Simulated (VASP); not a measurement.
Zr3TiB4, 8 atoms in the cell. Symmetry: P-6m2, No. 187, hexagonal system. The conventional cell has a = 3.124 Å, b = 3.124 Å, c = 12.289 Å, α = 90.00°, β = 90.00°, γ = 120.00°. Within 3.4 Å of Zr (site symmetry 3m) lie 6 B at 2.51 Å and 9 Zr at 3.12 to 3.34 Å and 1 Ti at 3.33 Å. Within 4.1 Å of Zr (site symmetry -6m2) lie 12 Zr at 3.12 to 3.34 Å. Ti (site symmetry -6m2) has 12 B at 2.40 to 2.41 Å and 6 Ti at 3.12 Å within 3.2 Å. B (site symmetry 3m) has 3 B at 1.80 Å and 3 Ti at 2.40 Å and 3 Zr at 2.51 Å within 2.6 Å. B (site symmetry 3m) has 3 B at 1.80 Å and 3 Ti at 2.41 Å and 3 Zr at 2.51 Å within 2.6 Å. 

```yaml
Program: VASP 6.6.1
Task: single point
Functional: PBE
Potentials_or_basis: VASP PAW PBE potentials, release 64 (Zr_sv, Ti_sv, B)
Cutoff: 520 eV
k_mesh: 6 × 6 × 2
Occupations: gaussian, width 0.2 eV
Spin: no spin polarisation
Dipole_correction: no
Further_INCAR_settings: ALGO = Normal; EDIFF = 1e-07; NBANDS = 40
```

Potentials or basis: VASP PAW PBE potentials, release 64 (Zr_sv, Ti_sv, B).

Run with:

```sh
$ cat potpaw_PBE.64/Zr_sv/POTCAR potpaw_PBE.64/Ti_sv/POTCAR potpaw_PBE.64/B/POTCAR > POTCAR
$ mpirun -np 1 vasp_std > vasp.out
```

Hardware: 1 thread of Intel(R) Xeon(R) 6975P-C (Granite Rapids) (shared host).

Problem. Estimate the wall time of this run.

Solution. Wall time 45 s on 1 thread of Intel(R) Xeon(R) 6975P-C (Granite Rapids), with other jobs on the host, peak memory 0.24 GiB. Counts: scf iterations 19, k points 14.
